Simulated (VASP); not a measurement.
Set up this calculation in VASP 6.6.1, as the native input.

```yaml
Task: single point
Functional: r2SCAN
Potentials_or_basis: VASP PAW PBE potentials, release 64 (Na_pv)
Cutoff: 520 eV
k_mesh: 17 × 17 × 17
Occupations: fermi-dirac, width 0.1 eV
Spin: no spin polarisation
Dipole_correction: no
Further_INCAR_settings: ALGO = Normal; EDIFF = 1e-06; NBANDS = 10
```

Crystal: Na.

```
Na
1.0
    -2.02437    2.02437    2.02437
     2.02437   -2.02437    2.02437
     2.02437    2.02437   -2.02437
Na
1
Direct
  0.00000 0.00000 0.00000
```

The input as run:

POSCAR

```
Na
1.0
   -2.0243748896      2.0243748896      2.0243748896
    2.0243748896     -2.0243748896      2.0243748896
    2.0243748896      2.0243748896     -2.0243748896
Na
1
Direct
    0.0000000000      0.0000000000      0.0000000000
```

INCAR.step1

```
PREC = Accurate
ENCUT = 520
ISMEAR = -1
SIGMA = 0.1
LREAL = F
LASPH = T
NELM = 100
NBANDS = 10
GGA = PE
ALGO = Normal
EDIFF = 1E-4
LWAVE = T
LCHARG = F
```

INCAR.step2

```
PREC = Accurate
ENCUT = 520
EDIFF = 1E-6
ISMEAR = -1
SIGMA = 0.1
LREAL = F
LASPH = T
NELM = 100
ALGO = Normal
ISIF = 2
LWAVE = F
LCHARG = F
METAGGA = R2SCAN
LMIXTAU = T
NBANDS = 10
ISTART = 1
```

KPOINTS

```
Automatic mesh
0
Gamma
  17 17 17
```

Potentials or basis: VASP PAW PBE potentials, release 64 (Na_pv).

The run is started by

```sh
$ cat potpaw_PBE.64/Na_pv/POTCAR > POTCAR
$ cp INCAR.step1 INCAR
$ mpirun -np 1 vasp_std > vasp.out
$ cp INCAR.step2 INCAR
$ mpirun -np 1 vasp_std > vasp.out
```

It gave:

```
Pressure               : 1.2 GPa
Band gap on the k mesh : zero (an odd number of electrons rules out a gap without spin polarisation)
```

Caveat: the PAW data sets were made with another functional, which shifts forces and pressure a little.

Run time: 9.2 min on 1 thread of AMD EPYC 7R13, on a shared host, peak memory 0.15 GiB.
